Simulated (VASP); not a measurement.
# Cr2O3 (R-3c) in VASP: a series of runs

Aim: see how the results for Cr2O3 move with the level of theory and the settings. Levels: r2SCAN, PBE. Tasks: single point.

All numbers are computed with VASP 6.6.1; they aren't measurements. Logs are shortened: lines on timing, memory, paths and dates and some standing lists are left out, and cuts for length are marked.

## Step 1: The cell of the first run

The structure is trigonal, space group R-3c (No. 167). The conventional cell has a = 4.957 Å, b = 4.957 Å, c = 13.592 Å, α = 90.00°, β = 90.00°, γ = 120.00°. Cr (site symmetry 3) has 6 O at 1.96 to 2.01 Å and 1 Cr at 2.65 Å within 2.7 Å. O (site symmetry 2) has 4 Cr at 1.96 to 2.01 Å and 12 O at 2.63 to 2.99 Å within 3.0 Å.

## Step 2: Single point, r2SCAN

The input, POSCAR:

```
Cr2O3
1.0
    2.4785000000      1.4309626400      4.5307666700
   -2.4785000000      1.4309626400      4.5307666700
    0.0000000000     -2.8619252800      4.5307666700
Cr O
4 6
Direct
    0.3474800000      0.3474800000      0.3474800000
    0.1525200000      0.1525200000      0.1525200000
    0.6525200000      0.6525200000      0.6525200000
    0.8474800000      0.8474800000      0.8474800000
    0.5558000000      0.9442000000      0.2500000000
    0.2500000000      0.5558000000      0.9442000000
    0.9442000000      0.2500000000      0.5558000000
    0.4442000000      0.0558000000      0.7500000000
    0.7500000000      0.4442000000      0.0558000000
    0.0558000000      0.7500000000      0.4442000000
```

The input, INCAR.step1:

```
PREC = Accurate ; ENCUT = 520
ISMEAR = -1 ; SIGMA = 0.05
LREAL = F ; LASPH = T
NELM = 60 ; NBANDS = 53
GGA = PE ; ALGO = Normal
EDIFF = 1E-4 ; LWAVE = T
LCHARG = F
```

The input, INCAR.step2:

```
PREC = Accurate ; ENCUT = 520
EDIFF = 1E-6 ; ISMEAR = -1
SIGMA = 0.05 ; LREAL = F
LASPH = T ; NELM = 60
ALGO = Normal ; ISIF = 2
LWAVE = F ; LCHARG = F
METAGGA = R2SCAN ; LMIXTAU = T
NBANDS = 53 ; ISTART = 1
```

The input, KPOINTS:

```
Automatic mesh
0
Gamma
  5 5 5
```

Potentials or basis: VASP PAW PBE potentials, release 64 (Cr_pv, O).

Launch:

```bash
$ cat potpaw_PBE.64/Cr_pv/POTCAR potpaw_PBE.64/O/POTCAR > POTCAR
$ cp INCAR.step1 INCAR
$ mpirun -np 1 vasp_std > vasp.out
$ cp INCAR.step2 INCAR
$ mpirun -np 1 vasp_std > vasp.out
```

OUTCAR:

```text
PREC = Accurate
   ENCUT = 520
   EDIFF = 1E-6
   ISMEAR = -1
   LREAL = F
   LASPH = T
   NELM = 60
   ISIF = 2
   METAGGA = R2SCAN
   ISTART = 1

 ion  position               nearest neighbor table
   1  0.347  0.347  0.347-   9 1.96   8 1.96  10 1.96   6 2.01   7 2.01   5 2.01   2 2.65   3 2.89
                             3 2.89   3 2.89
   2  0.153  0.153  0.153-  10 1.96   8 1.96   9 1.96   7 2.01   6 2.01   5 2.01   1 2.65   4 2.89
                             4 2.89   4 2.89
   3  0.653  0.653  0.653-   6 1.96   5 1.96   7 1.96   9 2.01  10 2.01   8 2.01   4 2.65   1 2.89
                             1 2.89   1 2.89
   4  0.847  0.847  0.847-   7 1.96   5 1.96   6 1.96  10 2.01   9 2.01   8 2.01   3 2.65   2 2.89
                             2 2.89   2 2.89
   5  0.556  0.944  0.250-   3 1.96   4 1.96   1 2.01   2 2.01
   6  0.250  0.556  0.944-   3 1.96   4 1.96   1 2.01   2 2.01
   7  0.944  0.250  0.556-   4 1.96   3 1.96   2 2.01   1 2.01
   8  0.444  0.056  0.750-   1 1.96   2 1.96   3 2.01   4 2.01
   9  0.750  0.444  0.056-   1 1.96   2 1.96   3 2.01   4 2.01
  10  0.056  0.750  0.444-   2 1.96   1 1.96   4 2.01   3 2.01

  LATTYP: Found a trigonal (rhomboedric) cell.
 ALAT       =     5.3589609949
 COS(alpha) =     0.5721942188

  Lattice vectors:

 A1 = (   2.4785000000,   1.4309626400,   4.5307666700)
 A2 = (  -2.4785000000,   1.4309626400,   4.5307666700)
 A3 = (   0.0000000000,  -2.8619252800,   4.5307666700)

Analysis of symmetry for initial positions (statically):
=====================================================================
 Subroutine PRICEL returns:
 Original cell was already a primitive cell.

 Routine SETGRP: Setting up the symmetry group for a
 trigonal (rhombohedral) supercell.

 Subroutine GETGRP returns: Found 12 space group operations
 (whereof  6 operations were pure point group operations)
 out of a pool of 12 trial point group operations.

The static configuration has the point symmetry S_6 .
 The point group associated with its full space group is D_3d.

Analysis of symmetry for dynamics (positions and initial velocities):
=====================================================================
 Subroutine PRICEL returns:
 Original cell was already a primitive cell.

 Routine SETGRP: Setting up the symmetry group for a
 trigonal (rhombohedral) supercell.

 Subroutine GETGRP returns: Found 12 space group operations
 (whereof  6 operations were pure point group operations)
 out of a pool of 12 trial point group operations.

[... 118 lines left out ...]
   ISYM   =      2    0-nonsym 1-usesym 2-fastsym
   POTIM  = 0.5000    time-step for ionic-motion
   TEBEG  =    0.0;   TEEND  =   0.0 temperature during run
   PSTRESS=    0.0 pullay stress
   NELECT =      84.0000    total number of electrons
   NUPDOWN=      -1.0000    fix difference up-down
   EMIN   =  10.00;   EMAX   =-10.00  energy-range for DOS
   EFERMI =   0.00;   METHOD = LEGACY
   ISMEAR =    -1;   SIGMA  =   0.05  broadening in eV -4-tet -1-fermi 0-gaus
   EFERMI_NEDOS =   21; number of points for ismear=-14 and -15
   IALGO  =     38    algorithm
   IMIX   =      4    mixing-type and parameters
     AMIX     =   0.40;   BMIX     =  1.00
     AMIX_MAG =   1.60;   BMIX_MAG =  1.00
  volume/ion in A,a.u.               =       9.64        65.06
  Fermi-wavevector in a.u.,A,eV,Ry     =   1.563584  2.954745 33.263452  2.444795
  Thomas-Fermi vector in A             =   2.666334
   LORBIT       =      0    0 simple, 1 ext, 2 COOP (PROOUT), +10 PAW based schemes
   METAGGA = R2SCAN    functional components
   LHFCALC =     F    Hartree Fock is set to
   AEXX    =    0.0000 exact exchange contribution
   IVDW    =     0    specifies the selected vdW correction
   LEPSILON=     F    determine dielectric tensor
   LRPA    =     F    only Hartree local field effects (RPA)
 non-spin polarized calculation
  energy-cutoff  :      520.00
  volume of cell :       96.41
 maximum number of plane-waves:      2624
   NGX = 19   NGY = 19   NGZ = 19

 number of electron      83.9999993 magnetization

 Free energy of the ion-electron system (eV)
  ---------------------------------------------------
  ext. energy  EPLUGINS =         0.00000000
  ---------------------------------------------------
  free energy    TOTEN  =      -112.50185965 eV

  energy without entropy =     -112.39264164  energy(sigma->0) =     -112.44725065

 E-fermi :   7.4366     XC(G=0): -12.9860

 val. band max:        7.4322865135   @ k =  -0.4000   0.2000  -0.0000
 cond. band min:       7.4421741195   @ k =   0.4000   0.4000   0.2000
 fundamental gap:      0.0098876060
 Fermi energy:         7.4366080223

 k-point     1 :       0.0000    0.0000    0.0000
  band No.  band energies     occupation
      1     -38.2830      2.00000
      2     -38.2256      2.00000
      3     -38.0877      2.00000
      4     -38.0877      2.00000
      5     -38.0616      2.00000
      6     -38.0543      2.00000
[... 1053 lines left out ...]
     52       9.9393      0.00000
     53       9.9838      0.00000

------------------------ aborting loop because EDIFF is reached ----------------------------------------

  FORCE on cell =-STRESS in cart. coord.  units (eV):
  Direction    XX          YY          ZZ          XY          YZ          ZX
  --------------------------------------------------------------------------------------
  -------------------------------------------------------------------------------------
  Total      -11.6281124    -11.6281124     -3.6751411      0.0000000     -0.0000000      0.0000000
  in kB     -193.2322621   -193.2322615    -61.0723227      0.0000000     -0.0000000      0.0000000
  external PRESSURE =    -149.1789488 kB  Pullay stress =       0.0000000 kB

 VOLUME and BASIS-vectors are now :
 -----------------------------------------------------------------------------
  energy-cutoff  :      520.00
  volume of cell :       96.41
      direct lattice vectors                 reciprocal lattice vectors
     2.478500000  1.430962640  4.530766670     0.201734920  0.116471711  0.073571066
    -2.478500000  1.430962640  4.530766670    -0.201734920  0.116471711  0.073571066
     0.000000000 -2.861925280  4.530766670     0.000000000 -0.232943421  0.073571066

 POSITION                                       TOTAL-FORCE (eV/Angst)
 -----------------------------------------------------------------------------------
      0.00000      0.00000      4.72305         0.000000     -0.000000     -0.669205
      0.00000      0.00000      2.07310         0.000000      0.000000      0.669205
      0.00000      0.00000      8.86925         0.000000      0.000000      0.669205
      0.00000      0.00000     11.51920         0.000000      0.000000     -0.669205
     -0.96265      1.43096      7.92884         1.195803      0.000000      0.000000
     -0.75793     -1.54916      7.92884        -0.597901      1.035596      0.000000
      1.72057      0.11820      7.92884        -0.597901     -1.035596      0.000000
      0.96265     -1.43096      5.66346        -1.195803     -0.000000      0.000000
      0.75793      1.54916      5.66346         0.597901     -1.035596      0.000000
     -1.72057     -0.11820      5.66346         0.597901      1.035596      0.000000
 -----------------------------------------------------------------------------------
    total drift:                               -0.000000     -0.000000     -0.000000

  FREE ENERGIE OF THE ION-ELECTRON SYSTEM (eV)
  ---------------------------------------------------
  free  energy   TOTEN  =      -112.5018596544 eV

  energy  without entropy=     -112.3926416394  energy(sigma->0) =     -112.44725065
```

It took 7.4 min on 1 thread of Intel Xeon Platinum 8488C (Sapphire Rapids), shared host; peak memory 0.28 GiB.

Results:

```yaml
Free_energy: -112.5019 eV
Pressure: -14.9 GPa
Largest_force: 1.196 eV/Å
Band_gap_on_the_k_mesh: zero (bands 42 and 43 overlap by 0.27 eV)
```

Forces in eV/Å, atoms in the order of the input:
```
Cr   0.000  0.000 -0.669
Cr   0.000  0.000  0.669
Cr   0.000  0.000  0.669
Cr   0.000  0.000 -0.669
O    1.196  0.000  0.000
O   -0.598  1.036  0.000
O   -0.598 -1.036  0.000
O   -1.196  0.000  0.000
O    0.598 -1.036  0.000
O    0.598  1.036  0.000
```

Caveat: the stress differs along the axes, from -19 to -6 GPa; the PAW data sets were made with another functional, which shifts forces and pressure a little; the run has no spin polarisation; semilocal functionals often make such compounds metallic where correlation or magnetic order opens a gap, which also shifts bond lengths.

## Step 3: Single point, PBE, collinear spin, ferromagnetic start

The input, INCAR:

```
  PREC = Accurate
  ENCUT = 520
  EDIFF = 1E-7
  ISMEAR = -1
  SIGMA = 0.05
  LREAL = F
  LASPH = T
  NELM = 150
  ALGO = Normal
  ISIF = 2
  LWAVE = F
  LCHARG = F
  ISPIN = 2
  MAGMOM = 3 3 3 3 0 0 0 0 0 0
  LORBIT = 11
  LMAXMIX = 4
  GGA = PE
  NBANDS = 57
```

The input, KPOINTS:

```
regular mesh
0
Gamma
  5 5 5
```

POSCAR is that of step 2.

Potentials or basis: VASP PAW PBE potentials, release 64 (Cr_pv, O).

Launch:

```bash
$ cat potpaw_PBE.64/Cr_pv/POTCAR potpaw_PBE.64/O/POTCAR > POTCAR
$ mpirun -np 1 vasp_std > vasp.out
```

Run time: 4.1 min. Hardware: 1 thread of Intel Xeon Platinum 8488C (Sapphire Rapids), shared host; peak memory 0.36 GiB.

It converged, with:

- Free energy: -87.1823 eV
- Pressure: 8.1 GPa
- Largest force: 0.649 eV/Å
- Band gap on the k mesh: 0.63 eV (least direct gap 0.81 eV)
- Net moment: 12.00 μB per cell
- Site moments: Cr +2.87; O -0.00 μB
- Valence electrons inside the program's atomic spheres: Cr 10.75; O 5.06

Forces in eV/Å, atoms in the order of the input:
```
Cr   0.000  0.000  0.649
Cr   0.000  0.000 -0.649
Cr   0.000  0.000 -0.649
Cr   0.000  0.000  0.649
O   -0.135  0.000  0.000
O    0.067 -0.117  0.000
O    0.067  0.117  0.000
O    0.135  0.000  0.000
O   -0.067  0.117  0.000
O   -0.067 -0.117  0.000
```

Stress tensor (GPa, compression positive):
```
7.97 0.00 0.00
0.00 7.97 0.00
0.00 0.00 8.30
```

Levels at points of the mesh, in eV from the valence-band top:
Spin up:
```tsv
k point	band 44	band 45	band 46	band 47	band 48	band 49	band 50	band 51	band 52	band 53
(0.00, 0.00, 0.00)	-1.17	-0.44	-0.32	-0.32	0.00	1.23	1.23	1.30	1.30	2.88
```
Spin down:
```
           k point  band 33  band 34  band 35  band 36  band 37  band 38  band 39  band 40
(0.00, 0.00, 0.00)    -3.73    -2.93    -2.93    -2.88     0.81     1.26     1.26     1.66
```

Caveat: the cell stands under pressure; semilocal functionals underestimate gaps, and a narrow one can read as zero; the run started ferromagnetic, and an antiferromagnetic order may lie lower in energy. A hybrid or GW would open this gap; PBE tends to underestimate it.
